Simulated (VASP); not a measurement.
# Ni (P6_3/mmc) in VASP: single point with r2SCAN

Aim: the single point of Ni with r2SCAN.

Program: VASP 6.6.1. These are calculated values, not measurements. Logs are shortened: lines on timing, memory, paths and dates and some standing lists are left out, and cuts for length are marked.

**1. The cell of the first run**

The structure is hexagonal, space group P6_3/mmc (No. 194). The conventional cell has a = 3.113 Å, b = 3.113 Å, c = 5.137 Å, α = 90.00°, β = 90.00°, γ = 120.00°. Ni (site symmetry 3m) has 4 Ni at 1.91 to 1.93 Å within 2.5 Å.

This isn't the form of Ni at room conditions, which is fcc.

**2. Single point, r2SCAN, collinear spin, ferromagnetic start**

Contents of POSCAR:

```
Ni
1.0
    3.1134122001      0.0000000000      0.0000000000
   -1.5567061001      2.6962940578      0.0000000000
    0.0000000000      0.0000000000      5.1371301302
Ni
4
Direct
    0.3333333333      0.6666666667      0.4375000000
    0.6666666667      0.3333333333      0.9375000000
    0.6666666667      0.3333333333      0.5625000000
    0.3333333333      0.6666666667      0.0625000000
```

Contents of INCAR.step1:

```
ALGO = Normal
EDIFF = 1E-5
ENCUT = 760
GGA = PE
GGA_COMPAT = F
ISMEAR = 0
ISPIN = 2
LASPH = T
LCHARG = F
LMAXMIX = 4
LREAL = F
LWAVE = T
MAGMOM = 2 2 2 2
NBANDS = 48
NELM = 200
PREC = Accurate
SIGMA = 0.1
```

Contents of INCAR.step2:

```
ALGO = Normal
EDIFF = 1E-6
ENCUT = 760
GGA_COMPAT = F
ISIF = 2
ISMEAR = 0
ISPIN = 2
ISTART = 1
LASPH = T
LCHARG = F
LMAXMIX = 4
LMIXTAU = T
LORBIT = 11
LREAL = F
LWAVE = F
MAGMOM = 2 2 2 2
METAGGA = R2SCAN
NBANDS = 48
NELM = 200
PREC = Accurate
SIGMA = 0.1
```

Contents of KPOINTS:

```
k-points
0
Gamma
  6 6 4
```

Potentials or basis: VASP PAW PBE potentials, release 64 (Ni_sv_GW).

Command:

```console
$ cat potpaw_PBE.64/Ni_sv_GW/POTCAR > POTCAR
$ cp INCAR.step1 INCAR
$ mpirun -np 1 vasp_std > vasp.out
$ cp INCAR.step2 INCAR
$ mpirun -np 1 vasp_std > vasp.out
```

OUTCAR:

```text
EDIFF = 1E-6
   ENCUT = 760
   ISIF = 2
   ISMEAR = 0
   ISPIN = 2
   ISTART = 1
   LASPH = T
   LORBIT = 11
   LREAL = F
   METAGGA = R2SCAN
   NELM = 200
   PREC = Accurate

 ion  position               nearest neighbor table
   1  0.333  0.667  0.438-   3 1.91   3 1.91   3 1.91   4 1.93
   2  0.667  0.333  0.938-   4 1.91   4 1.91   4 1.91   3 1.93
   3  0.667  0.333  0.562-   1 1.91   1 1.91   1 1.91   2 1.93
   4  0.333  0.667  0.062-   2 1.91   2 1.91   2 1.91   1 1.93

  LATTYP: Found a hexagonal cell.
 ALAT       =     3.1134122001
 C/A-ratio  =     1.6500000000

  Lattice vectors:

 A1 = (   3.1134122001,   0.0000000000,   0.0000000000)
 A2 = (  -1.5567061001,   2.6962940578,   0.0000000000)
 A3 = (   0.0000000000,   0.0000000000,   5.1371301302)

Analysis of symmetry for initial positions (statically):
=====================================================================
 Subroutine PRICEL returns:
 Original cell was already a primitive cell.

 Routine SETGRP: Setting up the symmetry group for a
 hexagonal supercell.

 Subroutine GETGRP returns: Found 24 space group operations
 (whereof 12 operations were pure point group operations)
 out of a pool of 24 trial point group operations.

The static configuration has the point symmetry D_3d.
 The point group associated with its full space group is D_6h.

Analysis of symmetry for dynamics (positions and initial velocities):
=====================================================================
 Subroutine PRICEL returns:
 Original cell was already a primitive cell.

 Routine SETGRP: Setting up the symmetry group for a
 hexagonal supercell.

 Subroutine GETGRP returns: Found 24 space group operations
 (whereof 12 operations were pure point group operations)
 out of a pool of 24 trial point group operations.

The dynamic configuration has the point symmetry D_3d.
 The point group associated with its full space group is D_6h.

Analysis of structural, dynamic, and magnetic symmetry:
=====================================================================
 Subroutine PRICEL returns:
 Original cell was already a primitive cell.

 Routine SETGRP: Setting up the symmetry group for a
 hexagonal supercell.

 Subroutine GETGRP returns: Found 24 space group operations
 (whereof 12 operations were pure point group operations)
 out of a pool of 24 trial point group operations.

The overall configuration has the point symmetry D_3d.
 The point group associated with its full space group is D_6h.

 Subroutine INISYM returns: Found 24 space group operations
 (whereof 12 operations are pure point group operations),
 and found     1 'primitive' translations

----------------------------------------------------------------------------------------

                                     Primitive cell

  volume of cell :      43.1245

  direct lattice vectors                    reciprocal lattice vectors
     3.113412200  0.000000000  0.000000000     0.321191007  0.185439714  0.000000000
    -1.556706100  2.696294058  0.000000000     0.000000000  0.370879429  0.000000000
     0.000000000  0.000000000  5.137130130     0.000000000  0.000000000  0.194661216

  length of vectors
     3.113412200  3.113412200  5.137130130     0.370879429  0.370879429  0.194661216

  position of ions in fractional coordinates (direct lattice)
     0.333333333  0.666666667  0.437500000
     0.666666667  0.333333333  0.937500000
     0.666666667  0.333333333  0.562500000
     0.333333333  0.666666667  0.062500000

  ion indices of the primitive-cell ions
   primitive index   ion index
                 1           1
                 2           2
                 3           3
                 4           4

----------------------------------------------------------------------------------------

 KPOINTS: k-points

Automatic generation of k-mesh.
 Grid dimensions read from file:
 generate k-points for:    6    6    4

 Generating k-lattice:

  Cartesian coordinates                     Fractional coordinates (reciprocal lattice)
     0.053531835  0.030906619  0.000000000     0.166666667  0.000000000  0.000000000
     0.000000000  0.061813238  0.000000000     0.000000000  0.166666667  0.000000000
     0.000000000  0.000000000  0.048665304     0.000000000  0.000000000  0.250000000

  Length of vectors
     0.061813238  0.061813238  0.048665304

  Shift w.r.t. Gamma in fractional coordinates (k-lattice)
     0.000000000  0.000000000  0.000000000

 Subroutine IBZKPT returns following result:
 ===========================================

 Found     21 irreducible k-points:

 Following reciprocal coordinates:
            Coordinates               Weight
  0.000000  0.000000  0.000000      1.000000
  0.166667  0.000000  0.000000      6.000000
  0.333333  0.000000  0.000000      6.000000
  0.500000  0.000000  0.000000      3.000000
  0.166667  0.166667  0.000000      6.000000
  0.333333  0.166667  0.000000     12.000000
[... 13 lines left out ...]
  0.333333  0.166667  0.500000     12.000000
  0.333333  0.333333  0.500000      2.000000
   k-points           NKPTS =     21   k-points in BZ     NKDIM =     21   number of bands    NBANDS=     48
   number of dos      NEDOS =    301   number of ions     NIONS =      4
   total plane-waves  NPLWV =  37632
   dimension x,y,z NGX =    28 NGY =   28 NGZ =   48
   dimension x,y,z NGXF=    56 NGYF=   56 NGZF=   96
   ions per type =               4
   NGX,Y,Z   is equivalent  to a cutoff of  14.95, 14.95, 15.53 a.u.
   NGXF,Y,Z  is equivalent  to a cutoff of  29.90, 29.90, 31.07 a.u.
 SYSTEM =  unknown system
   PREC   = accura    normal or accurate (medium, high low for compatibility)
   ISTART =      1    job   : 0-new  1-cont  2-samecut
   ICHARG =      0    charge: 1-file 2-atom 10-const
   ISPIN  =      2    spin polarized calculation?
   LNONCOLLINEAR =      F non collinear calculations
   LSORBIT =      F    spin-orbit coupling
   LASPH  =      T    aspherical Exc in radial PAW
   ENCUT  =  760.0 eV  55.86 Ry    7.47 a.u.   7.00  7.00 11.55*2*pi/ulx,y,z
   NELM   =    200;   NELMIN=  2; NELMDL=  0     # of ELM steps
   EDIFF  = 0.1E-05   stopping-criterion for ELM
   LREAL  =      F    real-space projection
   EDIFFG = 0.1E-04   stopping-criterion for IOM
   NSW    =      0    number of steps for IOM
   IBRION =     -1    ionic relax: 0-MD 1-quasi-New 2-CG
   NFREE  =      0    steps in history (QN), initial steepest desc. (CG)
   ISIF   =      2    stress and relaxation
   ISYM   =      2    0-nonsym 1-usesym 2-fastsym
   POTIM  = 0.5000    time-step for ionic-motion
   TEBEG  =    0.0;   TEEND  =   0.0 temperature during run
   PSTRESS=    0.0 pullay stress
   NELECT =      72.0000    total number of electrons
   NUPDOWN=      -1.0000    fix difference up-down
   EMIN   =  10.00;   EMAX   =-10.00  energy-range for DOS
   EFERMI =   0.00;   METHOD = LEGACY
   ISMEAR =     0;   SIGMA  =   0.10  broadening in eV -4-tet -1-fermi 0-gaus
   EFERMI_NEDOS =   21; number of points for ismear=-14 and -15
   IALGO  =     38    algorithm
   IMIX   =      4    mixing-type and parameters
     AMIX     =   0.40;   BMIX     =  1.00
     AMIX_MAG =   1.60;   BMIX_MAG =  1.00
  volume/ion in A,a.u.               =      10.78        72.75
  Fermi-wavevector in a.u.,A,eV,Ry     =   1.942127  3.670087 51.319208  3.771855
  Thomas-Fermi vector in A             =   2.971616
   LORBIT       =     11    0 simple, 1 ext, 2 COOP (PROOUT), +10 PAW based schemes
   METAGGA = R2SCAN    functional components
   LHFCALC =     F    Hartree Fock is set to
   AEXX    =    0.0000 exact exchange contribution
   IVDW    =     0    specifies the selected vdW correction
   LEPSILON=     F    determine dielectric tensor
   LRPA    =     F    only Hartree local field effects (RPA)
 spin polarized calculation
 Gauss-broadening in eV      SIGMA  =   0.10
  energy-cutoff  :      760.00
  volume of cell :       43.12
 maximum number of plane-waves:      2067
 NGX is ok and might be reduce to    28

 number of electron      72.0000026 magnetization       3.1267876

 Free energy of the ion-electron system (eV)
  ---------------------------------------------------
  ext. energy  EPLUGINS =         0.00000000
  ---------------------------------------------------
  free energy    TOTEN  =       -42.08726828 eV

  energy without entropy =      -42.07262634  energy(sigma->0) =      -42.07994731

 E-fermi :   8.3522     XC(G=0): -14.6658

 val. band max:        8.3461905115   @ k =   0.5000   0.0000   0.0000
 cond. band min:       8.3598669263   @ k =   0.1667   0.1667   0.2500
 fundamental gap:      0.0136764148
 Fermi energy:         8.3521798838

 spin component 1

 k-point     1 :       0.0000    0.0000    0.0000
  band No.  band energies     occupation
      1    -100.5215      1.00000
      2    -100.4009      1.00000
      3    -100.1204      1.00000
      4     -99.9979      1.00000
      5     -59.6975      1.00000
      6     -59.6975      1.00000
[... 40 lines left out ...]
     47      26.3574      0.00000
     48      27.1764      0.00000
[... 1018 lines left out ...]
     47      25.1160      0.00000
     48      25.1160      0.00000
 Fermi energy:         8.3521798838

 spin component 2

 k-point     1 :       0.0000    0.0000    0.0000
  band No.  band energies     occupation
      1     -99.1677      1.00000
      2     -99.0416      1.00000
      3     -98.7493      1.00000
      4     -98.6211      1.00000
      5     -58.3774      1.00000
      6     -58.3774      1.00000
[... 40 lines left out ...]
     47      26.6784      0.00000
     48      27.4215      0.00000
[... 1018 lines left out ...]
     47      25.4914      0.00000
     48      25.4914      0.00000

------------------------ aborting loop because EDIFF is reached ----------------------------------------

  FORCE on cell =-STRESS in cart. coord.  units (eV):
  Direction    XX          YY          ZZ          XY          YZ          ZX
  --------------------------------------------------------------------------------------
  -------------------------------------------------------------------------------------
  Total       27.5653310     27.5653310     25.6690141     -0.0000000     -0.0000000      0.0000000
  in kB     1024.1164671   1024.1164672    953.6638623     -0.0000000     -0.0000000      0.0000000
  external PRESSURE =    1000.6322655 kB  Pullay stress =       0.0000000 kB

 VOLUME and BASIS-vectors are now :
 -----------------------------------------------------------------------------
  energy-cutoff  :      760.00
  volume of cell :       43.12
      direct lattice vectors                 reciprocal lattice vectors
     3.113412200  0.000000000  0.000000000     0.321191007  0.185439714  0.000000000
    -1.556706100  2.696294058  0.000000000     0.000000000  0.370879429  0.000000000
     0.000000000  0.000000000  5.137130130     0.000000000  0.000000000  0.194661216

 POSITION                                       TOTAL-FORCE (eV/Angst)
 -----------------------------------------------------------------------------------
     -0.00000      1.79753      2.24749        -0.000000      0.000000     -0.243689
      1.55671      0.89876      4.81606        -0.000000      0.000000     -0.243689
      1.55671      0.89876      2.88964         0.000000      0.000000      0.243689
     -0.00000      1.79753      0.32107         0.000000      0.000000      0.243689
 -----------------------------------------------------------------------------------
    total drift:                               -0.000000     -0.000000     -0.000000

  FREE ENERGIE OF THE ION-ELECTRON SYSTEM (eV)
  ---------------------------------------------------
  free  energy   TOTEN  =       -42.0872682787 eV

  energy  without entropy=      -42.0726263435  energy(sigma->0) =      -42.07994731

 total charge

# of ion       s       p       d       f       tot
--------------------------------------------------
    1        2.358   6.430   8.000   0.024  16.813
    2        2.358   6.430   8.000   0.024  16.813
    3        2.358   6.430   8.000   0.024  16.813
    4        2.358   6.430   8.000   0.024  16.813
--------------------------------------------------
tot          9.432  25.721  32.000   0.097  67.250

 magnetization (x)

# of ion       s       p       d       f       tot
--------------------------------------------------
    1       -0.009  -0.019   0.830  -0.001   0.801
    2       -0.009  -0.019   0.830  -0.001   0.801
    3       -0.009  -0.019   0.830  -0.001   0.801
    4       -0.009  -0.019   0.830  -0.001   0.801
--------------------------------------------------
tot         -0.037  -0.077   3.320  -0.002   3.204
```

Run time: 19 min. Hardware: 1 thread of Intel Xeon Platinum 8259CL at 2.50GHz (Skylake/Cascade Lake), shared host; peak memory 0.3 GiB.

Results:

| Quantity | Value |
| --- | --- |
| Free energy | -42.0873 eV |
| Pressure | 100.1 GPa |
| Largest force | 0.244 eV/Å |
| Net moment | 3.13 μB per cell |
| Site moments | Ni +0.80 μB |
| Valence electrons inside the program's atomic spheres | Ni 16.81 |

Forces in eV/Å, atoms in the order of the input:
```
Ni   0.000  0.000 -0.244
Ni   0.000  0.000 -0.244
Ni   0.000  0.000  0.244
Ni   0.000  0.000  0.244
```

Caveat: the k points lie up to 0.39 Å⁻¹ apart; the PAW data sets were made with another functional, which shifts forces and pressure a little.
